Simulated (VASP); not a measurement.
Here is a VASP 6.6.1 calculation.

The input INCAR:

```
SYSTEM = FeI3
PREC     = Accurate       ! precision mode
ENCUT    = 520            ! plane-wave cutoff, eV
EDIFF    = 1E-6           ! SCF threshold, eV
ISMEAR   = 0              ! smearing method
SIGMA    = 0.05           ! smearing width, eV
LREAL    = .FALSE.        ! projectors in reciprocal space
LASPH    = .TRUE.         ! aspherical terms in the spheres
NELM     = 150            ! most SCF steps
ALGO     = Normal         ! electronic algorithm
ISIF     = 2              ! what is computed and relaxed
LWAVE    = .FALSE.        ! write WAVECAR
LCHARG   = .FALSE.        ! write CHGCAR
ISPIN    = 2              ! spin polarisation
MAGMOM   = 3.76 -3.76 0 0 0 0 0 0 ! initial moments
LORBIT   = 11             ! projections on sites
LMAXMIX  = 4              ! l up to which the mixer works
GGA      = PE             ! functional
NBANDS   = 43             ! bands
```

File KPOINTS:

```
regular mesh
0
G
  6 6 3
  0 0 0
```

POSCAR

```
FeI3
1.0
    5.6497139777      0.0000000000      5.6497139777
    0.0000000000      5.6497139777      5.6497139777
    0.0000000000      0.0000000000     11.2994279554
Fe I
2 6
Direct
    0.0000000000      0.0000000000      0.0000000000
    0.0000000000      0.0000000000      0.5000000000
    0.5000000000      0.0000000000      0.7500000000
    0.0000000000      0.0000000000      0.2500000000
    0.0000000000      0.5000000000      0.7500000000
    0.5000000000      0.0000000000      0.2500000000
    0.0000000000      0.0000000000      0.7500000000
    0.0000000000      0.5000000000      0.2500000000
```

Potentials or basis: VASP PAW PBE potentials, release 64 (Fe, I).

Command:

```bash
$ cat potpaw_PBE.64/Fe/POTCAR potpaw_PBE.64/I/POTCAR > POTCAR
$ mpirun -np 1 vasp_std > vasp.out
```

Task: What does it give for the band gap on the k mesh?

Result: Zero (filled and empty bands overlap).

Task: Predict the net moment.

Result: 0.00 μB per cell.

Task: Estimate the site moments.

Result: Fe +3.39, -3.39; I +0.00 μB.

Caveat: spin-orbit coupling is left out, which moves the levels of the heavy elements; semilocal functionals often make such compounds metallic where correlation or magnetic order opens a gap, which also shifts bond lengths.

Run time: the PBE single point behind this (8 atoms in its input) took 12 min of wall time on one MPI rank of Intel Xeon Platinum 8488C (Sapphire Rapids). The host was shared with other jobs, which can slow a run.
